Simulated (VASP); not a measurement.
InCuO, 6 atoms in the cell. Symmetry: Cmcm, No. 63, orthorhombic system. Conventional cell: a = 4.983 Å, b = 8.931 Å, c = 5.332 Å, α = 90.00°, β = 90.00°, γ = 90.00°. In (site symmetry m2m) has 1 O at 2.14 Å within 2.8 Å. Within 2.5 Å of Cu (site symmetry 2/m) lie 2 O at 1.86 Å. Within 2.5 Å of O (site symmetry m2m) lie 2 Cu at 1.86 Å and 1 In at 2.14 Å. 

* Program: VASP 6.6.1
* Task: single point
* Functional: PBE
* Potentials or basis: VASP PAW PBE potentials, release 64 (In_d, Cu, O)
* Cutoff: 600 eV
* k mesh: 4 × 4 × 2
* Occupations: gaussian, width 0.15 eV
* Spin: collinear spin
* Starting moments: [0.0, 0.0, 1.0, 1.0, 0.0, 0.0] μB
* Dipole correction: no
* Further INCAR settings: ALGO = Normal; EDIFF = 1e-06; NBANDS = 43

Potentials or basis: VASP PAW PBE potentials, release 64 (In_d, Cu, O).

The run is started by

```sh
$ cat potpaw_PBE.64/In_d/POTCAR potpaw_PBE.64/Cu/POTCAR potpaw_PBE.64/O/POTCAR > POTCAR
$ mpirun -np 1 vasp_std > vasp.out
```

Hardware: 1 thread of Oxide Virtual Turin-like Processor, with other jobs on the host.

Q: How long does it take, and how much memory?

A: Run time: 7.6 min on 1 thread of Oxide Virtual Turin-like Processor, on a shared host, peak memory 0.38 GiB. Counts: scf iterations 18, k points 14.
